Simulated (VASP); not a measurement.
Here is a VASP 6.6.1 calculation.

Contents of POSCAR:

```
BiIr
1.0
    0.0000000000      3.0380373730      3.0380373730
    3.0380373730      0.0000000000      3.0380373730
    3.0380373730      3.0380373730      0.0000000000
Ir Bi
1 1
Direct
    0.0000000000      0.0000000000      0.0000000000
    0.2697495925      0.2302504075      0.2697495925
```

The input INCAR.step1:

```
SYSTEM = BiIr
ALGO     = Normal         ! electronic algorithm
EDIFF    = 1E-4           ! SCF threshold, eV
ENCUT    = 520            ! plane-wave cutoff, eV
GGA      = PE             ! functional
ISMEAR   = 0              ! smearing method
LASPH    = .True.         ! aspherical terms in the spheres
LCHARG   = .False.        ! write CHGCAR
LREAL    = .False.        ! projectors in reciprocal space
LWAVE    = .True.         ! write WAVECAR
NBANDS   = 19             ! bands
NELM     = 60             ! most SCF steps
PREC     = Accurate       ! precision mode
SIGMA    = 0.05           ! smearing width, eV
```

The input INCAR.step2:

```
SYSTEM = BiIr
ALGO     = Normal         ! electronic algorithm
EDIFF    = 1E-6           ! SCF threshold, eV
ENCUT    = 520            ! plane-wave cutoff, eV
ISIF     = 2              ! what is computed and relaxed
ISMEAR   = 0              ! smearing method
ISTART   = 1            
LASPH    = .True.         ! aspherical terms in the spheres
LCHARG   = .False.        ! write CHGCAR
LMIXTAU  = .True.       
LREAL    = .False.        ! projectors in reciprocal space
LWAVE    = .False.        ! write WAVECAR
METAGGA  = R2SCAN         ! meta-GGA
NBANDS   = 19             ! bands
NELM     = 60             ! most SCF steps
PREC     = Accurate       ! precision mode
SIGMA    = 0.05           ! smearing width, eV
```

The input KPOINTS:

```
k-points
0
Gamma
  10 10 10
  0 0 0
```

Potentials or basis: VASP PAW PBE potentials, release 64 (Ir, Bi_d).

Launch:

```console
$ cat potpaw_PBE.64/Ir/POTCAR potpaw_PBE.64/Bi_d/POTCAR > POTCAR
$ cp INCAR.step1 INCAR
$ mpirun -np 1 vasp_std > vasp.out
$ cp INCAR.step2 INCAR
$ mpirun -np 1 vasp_std > vasp.out
```

Problem. Estimate the band gap on the k mesh.

Solution. Zero (bands 12 and 13 overlap by 3.40 eV).

Problem. What does it give for the largest force?

Solution. 1.321 eV/Å.

Stress tensor (GPa, compression positive):
```
 1.28  0.00 -5.40
 0.00  0.36  0.00
-5.40  0.00  1.28
```

Caveat: the cell differs from its parent crystal (atom 2 (Bi) moved 0.12 Å along y); the PAW data sets were made with another functional, which shifts forces and pressure a little; spin-orbit coupling is left out, which moves the levels of the heavy elements.

Time and hardware: the r2SCAN single point behind this (2 atoms in its input) took 2.8 min of wall time on one MPI rank of Intel Xeon 6975P-C (Granite Rapids). The host was shared with other jobs, which can slow a run.
